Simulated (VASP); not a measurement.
Input of a VASP 6.6.1 run:

File INCAR:

```
ALGO = Normal
EDIFF = 1E-6
ENCUT = 520
GGA = PE
GGA_COMPAT = False
ISIF = 2
ISMEAR = 0
LASPH = True
LCHARG = False
LREAL = Auto
LWAVE = False
NBANDS = 86
NELECT = 130.0
NELM = 120
PREC = Accurate
SIGMA = 0.01
```

File KPOINTS:

```
Automatic mesh
0
Gamma
  1 1 1
  0.25 0.25 0.25
```

Contents of POSCAR:

```
Al15SiN16
1.0
    6.2595139092      0.0000000618      0.0000000000
   -3.1297570081      5.4208980298      0.0000000000
    0.0000000000      0.0000000000     10.0348065900
Al Si N
15 1 16
Direct
    0.3394191038      0.1589659565      0.2393743575
    0.3177342131      0.1797970240      0.7384639208
    0.1605662478      0.3378617790      1.0015094255
    0.3279759485      0.6683920040      0.2575813574
    0.1710149151      0.8357990163      0.4994591075
    0.3278671231      0.6824090153      0.7547485539
    0.1595321775      0.8373184768      0.9958333461
    0.8300235309      0.1704586346      0.2572189522
    0.6646030342      0.3270855809      0.4988807386
    0.8156821769      0.1702653630      0.7547863476
    0.6607521150      0.3387218341      0.9958826751
    0.8317058765      0.6667352102      0.2485351720
    0.6682795874      0.8293281022      0.5006959639
    0.8260090903      0.6718667064      0.7487674734
    0.6606530054      0.8372739880      1.0048832587
    0.1758703421      0.3186538505      0.5227353885
    0.4008595050      0.0978957433      0.4035574602
    0.1675674042      0.3313907662      0.1914890876
    0.3246821845      0.1734688597      0.9352249443
    0.1440715623      0.3542198107      0.7038631594
    0.3205251337      0.6323737740      0.4502551716
    0.1571046426      0.8222853354      0.1808467069
    0.3299116200      0.6749054733      0.9425102153
    0.1606683804      0.8399984582      0.6908990088
    0.8645200687      0.1772458241      0.4496838970
    0.6757722316      0.3412397756      0.1808402728
    0.8234566406      0.1681547118      0.9424620825
    0.6577664218      0.3370577041      0.6903225112
    0.8357155832      0.6622779226      0.4383565049
    0.6642637982      0.8345203242      0.1947721902
    0.8244643574      0.6735768182      0.9370607251
    0.6600672007      0.8381900027      0.6913926148
```

Potentials or basis: VASP PAW PBE potentials, release 64 (Al, Si, N).

Run with:

```console
$ cat potpaw_PBE.64/Al/POTCAR potpaw_PBE.64/Si/POTCAR potpaw_PBE.64/N/POTCAR > POTCAR
$ mpirun -np 1 vasp_std > vasp.out
```

(1) Estimate the largest force.

Answers

(1) 0.447 eV/Å.

Caveat: the k points lie up to 0.58 Å⁻¹ apart; the cell carries a net charge on a neutralising background, which shifts energy and pressure.

Time and hardware: the PBE single point behind this (32 atoms in its input) took 9.4 min on one MPI rank of Intel Xeon (Emerald Rapids). The host was shared with other jobs.
